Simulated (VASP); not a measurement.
# SnSe2 (P-3m1) in VASP: notebook

The runs below take SnSe2 through G0W0 quasiparticle levels, with PBE.

All numbers are computed with VASP 6.6.1; they aren't measurements. Logs are shortened: lines on timing, memory, paths and dates and some standing lists are left out, and cuts for length are marked.

### 1 The cell of the first run

The structure is trigonal, space group P-3m1 (No. 164). The conventional cell has a = 3.825 Å, b = 3.825 Å, c = 6.227 Å, α = 90.00°, β = 90.00°, γ = 120.00°. Sn (site symmetry -3m) has 6 Se at 2.71 Å within 3.6 Å. Within 3.6 Å of Se (site symmetry 3m) lie 3 Sn at 2.71 Å.

### 2 G0W0 quasiparticle levels, PBE

Contents of POSCAR:

```
SnSe2
1.0
    3.8251493298      0.0000000000      0.0000000000
   -1.9125746649      3.3126764929      0.0000000000
    0.0000000000      0.0000000000      6.2270790644
Sn Se
1 2
Direct
    0.0000000000      0.0000000000      0.0000000000
    0.3333333333      0.6666666667      0.2530782229
    0.6666666667      0.3333333333      0.7469217771
```

Contents of INCAR.step1:

```
PREC = Accurate ; ENCUT = 500
EDIFF = 1E-8 ; ISMEAR = 0
SIGMA = 0.01 ; LREAL = False
LASPH = True ; NELM = 80
ALGO = Normal ; LWAVE = True
LCHARG = False ; GGA = PE
```

Contents of INCAR.step2:

```
PREC = Accurate ; ENCUT = 500
EDIFF = 1E-8 ; ISMEAR = 0
SIGMA = 0.01 ; LREAL = False
LASPH = True ; NELM = 1
ALGO = Exact ; LWAVE = True
LCHARG = False ; GGA = PE
NBANDS = 141 ; LOPTICS = True
ISTART = 1
```

Contents of INCAR.step3:

```
PREC = Accurate ; ENCUT = 500
EDIFF = 1E-8 ; ISMEAR = 0
SIGMA = 0.01 ; LREAL = False
LASPH = True ; ALGO = EVGW0
LWAVE = False ; LCHARG = False
GGA = PE ; NELMGW = 1
NBANDS = 141 ; ENCUTGW = 80.0
NOMEGA = 96 ; PRECFOCK = Fast
ISTART = 1 ; NBANDSGW = 21
OMEGAMAX = 20
```

Contents of KPOINTS:

```
Automatic mesh
0
Gamma
  6 6 2
```

Potentials or basis: VASP PAW PBE potentials, release 64 (Sn_d_GW, Se_GW).

Command:

```console
> cat potpaw_PBE.64/Sn_d_GW/POTCAR potpaw_PBE.64/Se_GW/POTCAR > POTCAR
> cp INCAR.step1 INCAR
> mpirun -np 1 vasp_std > vasp.out
> cp INCAR.step2 INCAR
> mpirun -np 1 vasp_std > vasp.out
> cp INCAR.step3 INCAR
> mpirun -np 1 vasp_std > vasp.out
```

OUTCAR:

```text
PREC = Accurate
   ENCUT = 500
   EDIFF = 1E-8
   ISMEAR = 0
   LREAL = False
   LASPH = True
   GGA = PE
   NELMGW = 1
   ENCUTGW = 80.0
   PRECFOCK = Fast
   ISTART = 1

 ion  position               nearest neighbor table
   1  0.000  0.000  0.000-   2 2.71   3 2.71   3 2.71   2 2.71   3 2.71   2 2.71
   2  0.333  0.667  0.253-   1 2.71   1 2.71   1 2.71
   3  0.667  0.333  0.747-   1 2.71   1 2.71   1 2.71

  LATTYP: Found a hexagonal cell.
 ALAT       =     3.8251493298
 C/A-ratio  =     1.6279309714

  Lattice vectors:

 A1 = (   3.8251493298,   0.0000000000,   0.0000000000)
 A2 = (  -1.9125746649,   3.3126764929,   0.0000000000)
 A3 = (   0.0000000000,   0.0000000000,   6.2270790644)

Analysis of symmetry for initial positions (statically):
=====================================================================
 Subroutine PRICEL returns:
 Original cell was already a primitive cell.

 Routine SETGRP: Setting up the symmetry group for a
 hexagonal supercell.

 Subroutine GETGRP returns: Found 12 space group operations
 (whereof 12 operations were pure point group operations)
 out of a pool of 24 trial point group operations.

The static configuration has the point symmetry D_3d.

Analysis of symmetry for dynamics (positions and initial velocities):
=====================================================================
 Subroutine PRICEL returns:
 Original cell was already a primitive cell.

 Routine SETGRP: Setting up the symmetry group for a
 hexagonal supercell.

 Subroutine GETGRP returns: Found 12 space group operations
 (whereof 12 operations were pure point group operations)
 out of a pool of 24 trial point group operations.

The dynamic configuration has the point symmetry D_3d.

 Subroutine INISYM returns: Found 12 space group operations
 (whereof 12 operations are pure point group operations),
 and found     1 'primitive' translations

----------------------------------------------------------------------------------------

                                     Primitive cell

  volume of cell :      78.9063

  direct lattice vectors                    reciprocal lattice vectors
     3.825149330  0.000000000  0.000000000     0.261427702  0.150935354  0.000000000
[... 45 lines left out ...]
  0.000000  0.000000  0.000000      1.000000
  0.166667  0.000000  0.000000      6.000000
  0.333333  0.000000  0.000000      6.000000
  0.500000 -0.000000  0.000000      3.000000
  0.166667  0.166667  0.000000      6.000000
  0.333333  0.166667  0.000000     12.000000
  0.333333  0.333333  0.000000      2.000000
  0.000000  0.000000  0.500000      1.000000
  0.166667  0.000000  0.500000      6.000000
  0.333333  0.000000  0.500000      6.000000
  0.500000 -0.000000  0.500000      3.000000
  0.166667  0.166667  0.500000      6.000000
  0.333333  0.166667  0.500000     12.000000
  0.333333  0.333333  0.500000      2.000000
   k-points           NKPTS =     14   k-points in BZ     NKDIM =     72   number of bands    NBANDS=    141
   number of dos      NEDOS =    301   number of ions     NIONS =      3
   total plane-waves  NPLWV =  37632
   dimension x,y,z NGX =    28 NGY =   28 NGZ =   48
   dimension x,y,z NGXF=    56 NGYF=   56 NGZF=   96
   ions per type =               1   2
   NGX,Y,Z   is equivalent  to a cutoff of  12.17, 12.17, 12.81 a.u.
   NGXF,Y,Z  is equivalent  to a cutoff of  24.34, 24.34, 25.63 a.u.
 SYSTEM =  unknown system
   PREC   = accura    normal or accurate (medium, high low for compatibility)
   ISTART =      1    job   : 0-new  1-cont  2-samecut
   ICHARG =      0    charge: 1-file 2-atom 10-const
   ISPIN  =      1    spin polarized calculation?
   LNONCOLLINEAR =      F non collinear calculations
   LSORBIT =      F    spin-orbit coupling
   LASPH  =      T    aspherical Exc in radial PAW
   ENCUT  =  500.0 eV  36.75 Ry    6.06 a.u.   6.97  6.97 11.35*2*pi/ulx,y,z
   NELM   =     60;   NELMIN=  2; NELMDL=  0     # of ELM steps
   EDIFF  = 0.1E-07   stopping-criterion for ELM
   LREAL  =      F    real-space projection
   EDIFFG = 0.1E-06   stopping-criterion for IOM
   NSW    =      0    number of steps for IOM
   IBRION =     -1    ionic relax: 0-MD 1-quasi-New 2-CG
   NFREE  =      0    steps in history (QN), initial steepest desc. (CG)
   ISIF   =      0    stress and relaxation
   ISYM   =      3    0-nonsym 1-usesym 2-fastsym
   POTIM  = 0.5000    time-step for ionic-motion
   TEBEG  =    0.0;   TEEND  =   0.0 temperature during run
   PSTRESS=    0.0 pullay stress
   NELECT =      26.0000    total number of electrons
   NUPDOWN=      -1.0000    fix difference up-down
   EMIN   =  10.00;   EMAX   =-10.00  energy-range for DOS
   EFERMI =   0.00;   METHOD = LEGACY
   ISMEAR =     0;   SIGMA  =   0.01  broadening in eV -4-tet -1-fermi 0-gaus
   EFERMI_NEDOS =   21; number of points for ismear=-14 and -15
   IALGO  =     38    algorithm
   IMIX   =      4    mixing-type and parameters
     AMIX     =   0.40;   BMIX     =  1.00
     AMIX_MAG =   1.60;   BMIX_MAG =  1.00
  volume/ion in A,a.u.               =      26.30       177.50
  Fermi-wavevector in a.u.,A,eV,Ry     =   1.130738  2.136785 17.395982  1.278569
  Thomas-Fermi vector in A             =   2.267435
   LORBIT       =      0    0 simple, 1 ext, 2 COOP (PROOUT), +10 PAW based schemes
   GGA     = PE    functional components
   LHFCALC =     T    Hartree Fock is set to
   PRECFOCK=fast      Normal, Fast or Accurate (Low or Medium for compatibility)
   ENCUT4O =  -1.0   cutoff for four orbital integrals eV
   NKREDX  =     1    reduce k-point grid by
   NKREDY  =     1    reduce k-point grid by
   NKREDZ  =     1    reduce k-point grid by
   AEXX    =    1.0000 exact exchange contribution
   HFSCREEN=    0.0000 screening length (either q_TF or 0.3 A-1)
   HFSCREENC=   0.0000 screening length for correlation (either q_TF or 0.3 A-1)
   ENCUTFOCK=  -1.0 apply spherical cutoff to Coloumb kernel
   IVDW    =     0    specifies the selected vdW correction
   LEPSILON=     F    determine dielectric tensor
   LRPA    =     F    only Hartree local field effects (RPA)
   LRPAFORCE           =     F    calculate RPA forces
   ENCUTGW             =  80.0    cutoff for response function in eV
   ENCUTGWSOFT         =  64.0    soft cutoff for Coulomb kernel in GW response function in eV
   ENCUTLF             =  -1.0    cutoff for local field effects
   NELMGW              =     1    number of iterations in solving QP/BSE equation
   NELMHF              =     1    number of iterations in the inner HF iteration
   NKREDLFX            =     1    NKREDLFY  =   1   NKREDLFZ  =   1
 non-spin polarized calculation
 Gauss-broadening in eV      SIGMA  =   0.01
  energy-cutoff  :      500.00
  volume of cell :       78.91
 maximum number of plane-waves:      2020
 NGX is ok and might be reduce to    28
   NGX = 13   NGY = 13   NGZ = 23
 maximum number of plane-waves:       135
 NGX is ok and might be reduce to    14

 QP shifts <psi_nk| G(iteration)W_0 |psi_nk>: iteration 1
 for sc-GW calculations column KS-energies equals QP-energies in previous step
 and V_xc(KS)=  KS-energies - (<T + V_ion + V_H > + <T+V_H+V_ion>^1  + <V_x>^1)

 k-point   1 :       0.0000    0.0000    0.0000
  band No.  KS-energies  QP-energies   sigma(KS)   V_xc(KS)     V^pw_x(r,r')   Z            occupation Imag(sigma)

      1     -18.1134     -20.4322     -20.7934     -17.4843     -27.1314       0.7008       2.0000       0.1949
      2     -18.1134     -20.4322     -20.7934     -17.4843     -27.1314       0.7008       2.0000       0.1949
      3     -18.0785     -20.3541     -20.7449     -17.4649     -27.0284       0.6938       2.0000       0.1370
      4     -18.0662     -20.3740     -20.7943     -17.4986     -27.0772       0.7002       2.0000       0.1424
      5     -18.0662     -20.3740     -20.7943     -17.4986     -27.0772       0.7002       2.0000       0.1424
      6     -10.6476     -10.5429     -11.8917     -12.0639     -19.6701       0.6077       2.0000       1.3477
[... 338 lines left out ...]
     20      12.2770      12.4616      -9.3292      -9.5723      -4.3062       0.7593       0.0000      -0.2474
     21      12.2770      12.4616      -9.3292      -9.5723      -4.3062       0.7593       0.0000      -0.2474
```

It took 13 min on 1 thread of AMD EPYC 9R45 (Zen 5), shared host; peak memory 1.5 GiB.

What came out:

```yaml
Quasiparticle_gap: 1.26 eV
Least_direct_quasiparticle_gap: 1.71 eV
Band_gap_of_the_starting_levels_on_the_mesh: 0.79 eV
Least_direct_gap_of_the_starting_levels_on_the_mesh: 1.11 eV
```

Caveat: the k points lie up to 0.50 Å⁻¹ apart; bands, screening cutoff and mesh are small and nothing is extrapolated, so the quasiparticle values aren't converged; spin-orbit coupling is left out, which moves the levels of the heavy elements.

### 3 G0W0 quasiparticle levels, PBE

POSCAR is that of step 2.

Contents of INCAR.step1:

```
ALGO = Normal ; EDIFF = 1E-8
ENCUT = 500 ; GGA = PE
ISMEAR = 0 ; LASPH = True
LCHARG = False ; LREAL = False
LWAVE = True ; NELM = 100
PREC = Accurate ; SIGMA = 0.01
```

Contents of INCAR.step2:

```
ALGO = Exact ; EDIFF = 1E-8
ENCUT = 500 ; GGA = PE
ISMEAR = 0 ; ISTART = 1
LASPH = True ; LCHARG = False
LOPTICS = True ; LREAL = False
LWAVE = True ; NBANDS = 141
NELM = 1 ; PREC = Accurate
SIGMA = 0.01
```

Contents of INCAR.step3:

```
ALGO = EVGW0 ; EDIFF = 1E-8
ENCUT = 500 ; ENCUTGW = 80.0
GGA = PE ; ISMEAR = 0
ISTART = 1 ; LASPH = True
LCHARG = False ; LREAL = False
LWAVE = False ; NBANDS = 141
NBANDSGW = 21 ; NELMGW = 1
NOMEGA = 96 ; OMEGAMAX = 20
PREC = Accurate ; PRECFOCK = Fast
SIGMA = 0.01
```

Contents of KPOINTS:

```
k-points
0
Gamma
  6 6 4
```

Potentials or basis: VASP PAW PBE potentials, release 64 (Sn_d_GW, Se_GW).

Command:

```console
> cat potpaw_PBE.64/Sn_d_GW/POTCAR potpaw_PBE.64/Se_GW/POTCAR > POTCAR
> cp INCAR.step1 INCAR
> mpirun -np 1 vasp_std > vasp.out
> cp INCAR.step2 INCAR
> mpirun -np 1 vasp_std > vasp.out
> cp INCAR.step3 INCAR
> mpirun -np 1 vasp_std > vasp.out
```

OUTCAR:

```text
EDIFF = 1E-8
   ENCUT = 500
   ENCUTGW = 80.0
   GGA = PE
   ISMEAR = 0
   ISTART = 1
   LASPH = True
   LREAL = False
   NELMGW = 1
   PREC = Accurate
   PRECFOCK = Fast

 ion  position               nearest neighbor table
   1  0.000  0.000  0.000-   2 2.71   3 2.71   3 2.71   2 2.71   3 2.71   2 2.71
   2  0.333  0.667  0.253-   1 2.71   1 2.71   1 2.71
   3  0.667  0.333  0.747-   1 2.71   1 2.71   1 2.71

  LATTYP: Found a hexagonal cell.
 ALAT       =     3.8251493298
 C/A-ratio  =     1.6279309714

  Lattice vectors:

 A1 = (   3.8251493298,   0.0000000000,   0.0000000000)
 A2 = (  -1.9125746649,   3.3126764929,   0.0000000000)
 A3 = (   0.0000000000,   0.0000000000,   6.2270790644)

Analysis of symmetry for initial positions (statically):
=====================================================================
 Subroutine PRICEL returns:
 Original cell was already a primitive cell.

 Routine SETGRP: Setting up the symmetry group for a
 hexagonal supercell.

 Subroutine GETGRP returns: Found 12 space group operations
[... 135 lines left out ...]
   IALGO  =     38    algorithm
   IMIX   =      4    mixing-type and parameters
     AMIX     =   0.40;   BMIX     =  1.00
     AMIX_MAG =   1.60;   BMIX_MAG =  1.00
  volume/ion in A,a.u.               =      26.30       177.50
  Fermi-wavevector in a.u.,A,eV,Ry     =   1.130738  2.136785 17.395982  1.278569
  Thomas-Fermi vector in A             =   2.267435
   LORBIT       =      0    0 simple, 1 ext, 2 COOP (PROOUT), +10 PAW based schemes
   GGA     = PE    functional components
   LHFCALC =     T    Hartree Fock is set to
   PRECFOCK=fast      Normal, Fast or Accurate (Low or Medium for compatibility)
   ENCUT4O =  -1.0   cutoff for four orbital integrals eV
   NKREDX  =     1    reduce k-point grid by
   NKREDY  =     1    reduce k-point grid by
   NKREDZ  =     1    reduce k-point grid by
   AEXX    =    1.0000 exact exchange contribution
   HFSCREEN=    0.0000 screening length (either q_TF or 0.3 A-1)
   HFSCREENC=   0.0000 screening length for correlation (either q_TF or 0.3 A-1)
   ENCUTFOCK=  -1.0 apply spherical cutoff to Coloumb kernel
   IVDW    =     0    specifies the selected vdW correction
   LEPSILON=     F    determine dielectric tensor
   LRPA    =     F    only Hartree local field effects (RPA)
   LRPAFORCE           =     F    calculate RPA forces
   ENCUTGW             =  80.0    cutoff for response function in eV
   ENCUTGWSOFT         =  64.0    soft cutoff for Coulomb kernel in GW response function in eV
   ENCUTLF             =  -1.0    cutoff for local field effects
   NELMGW              =     1    number of iterations in solving QP/BSE equation
   NELMHF              =     1    number of iterations in the inner HF iteration
   NKREDLFX            =     1    NKREDLFY  =   1   NKREDLFZ  =   1
 non-spin polarized calculation
 Gauss-broadening in eV      SIGMA  =   0.01
  energy-cutoff  :      500.00
  volume of cell :       78.91
 maximum number of plane-waves:      2020
  NGX = 16; NGY = 16; NGZ = 28
   NGX = 13   NGY = 13   NGZ = 23
 maximum number of plane-waves:       135
 NGX is ok and might be reduce to    14

 QP shifts <psi_nk| G(iteration)W_0 |psi_nk>: iteration 1
 for sc-GW calculations column KS-energies equals QP-energies in previous step
 and V_xc(KS)=  KS-energies - (<T + V_ion + V_H > + <T+V_H+V_ion>^1  + <V_x>^1)

 k-point   1 :       0.0000    0.0000    0.0000
  band No.  KS-energies  QP-energies   sigma(KS)   V_xc(KS)     V^pw_x(r,r')   Z            occupation Imag(sigma)

      1     -18.1161     -20.4900     -20.8656     -17.4841     -27.1312       0.7020       2.0000       0.2730
      2     -18.1161     -20.4900     -20.8656     -17.4841     -27.1312       0.7020       2.0000       0.2730
      3     -18.0810     -20.4038     -20.8135     -17.4649     -27.0236       0.6937       2.0000       0.2167
      4     -18.0689     -20.4261     -20.8631     -17.4986     -27.0749       0.7006       2.0000       0.2249
      5     -18.0689     -20.4261     -20.8631     -17.4986     -27.0749       0.7006       2.0000       0.2249
      6     -10.6461     -10.5489     -11.9039     -12.0636     -19.6688       0.6083       2.0000       1.3451
[... 588 lines left out ...]
     20      12.2775      12.4687      -9.3206      -9.5719      -4.3028       0.7607       0.0000      -0.2451
     21      12.2775      12.4687      -9.3206      -9.5719      -4.3028       0.7607       0.0000      -0.2451
```

OUTCAR.step1:

```text
EDIFF = 1E-8
   ENCUT = 500
   GGA = PE
   ISMEAR = 0
[... 703 lines left out ...]
      0.00000      0.00000      0.00000         0.000000      0.000000      0.000000
     -0.00000      2.20845      1.57594        -0.000000     -0.000000      0.253268
      1.91257      1.10423      4.65114         0.000000      0.000000     -0.253268
 -----------------------------------------------------------------------------------
    total drift:                               -0.000000     -0.000000      0.000000

  FREE ENERGIE OF THE ION-ELECTRON SYSTEM (eV)
  ---------------------------------------------------
  free  energy   TOTEN  =       -11.8225494281 eV

  energy  without entropy=      -11.8225494281  energy(sigma->0) =      -11.82254943
```

Run time: 66 min. Hardware: 1 thread of Intel Xeon Platinum 8259CL at 2.50GHz (Skylake/Cascade Lake), shared host; peak memory 2.2 GiB.

Results:

```yaml
Quasiparticle_gap: 1.26 eV
Least_direct_quasiparticle_gap: 1.71 eV
Band_gap_of_the_starting_levels_on_the_mesh: 0.78 eV
Least_direct_gap_of_the_starting_levels_on_the_mesh: 1.11 eV
```

Caveat: bands, screening cutoff and mesh are small and nothing is extrapolated, so the quasiparticle values aren't converged; spin-orbit coupling is left out, which moves the levels of the heavy elements.
